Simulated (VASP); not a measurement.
A run of VASP 6.6.1 is set up as follows.

INCAR

```
PREC = Accurate
ENCUT = 520
EDIFF = 1E-6
ISMEAR = 0
SIGMA = 0.15
LREAL = F
LASPH = T
NELM = 120
ALGO = Normal
ISIF = 2
LWAVE = F
LCHARG = F
GGA = PE
NBANDS = 28
GGA_COMPAT = F
```

Contents of KPOINTS:

```
regular mesh
0
Gamma
  6 6 6
```

The input POSCAR:

```
Si8N
1.0
    4.7218258405      2.7261474201      1.8874557466
   -4.7218258405      2.7261474201      1.8874557466
    0.0000000000     -5.4522948402      1.8874557466
Si N
8 1
Direct
    0.0198044603      0.7179030939      0.5216794332
    0.9801955397      0.2820969061      0.4783205668
    0.7140043589      0.7140043589      0.7140043589
    0.2820969061      0.4783205668      0.9801955397
    0.4783205668      0.9801955397      0.2820969061
    0.7179030939      0.5216794332      0.0198044603
    0.2859956411      0.2859956411      0.2859956411
    0.5216794332      0.0198044603      0.7179030939
    0.3845697605      0.4383460998     -0.3968622063
```

Potentials or basis: VASP PAW PBE potentials, release 64 (Si, N).

Run with:

```console
$ cat potpaw_PBE.64/Si/POTCAR potpaw_PBE.64/N/POTCAR > POTCAR
$ mpirun -np 1 vasp_std > vasp.out
```

Problem. Predict the band gap on the k mesh.

Solution. Zero (an odd number of electrons rules out a gap without spin polarisation).

Problem. What does it give for the largest force?

Solution. 10.688 eV/Å.

Problem. What does it give for the pressure?

Solution. 11.6 GPa.

Stress tensor (GPa, compression positive):
```
 6.69  2.18 -1.60
 2.18 12.62 -8.18
-1.60 -8.18 15.60
```

Caveat: an odd number of electrons without spin polarisation forces a metal; a magnetic or distorted state may lie lower.

Run time: the PBE single point behind this (9 atoms in its input) took 12 min of wall time on one MPI rank of virtual AMD Turin. The host was shared with other jobs.
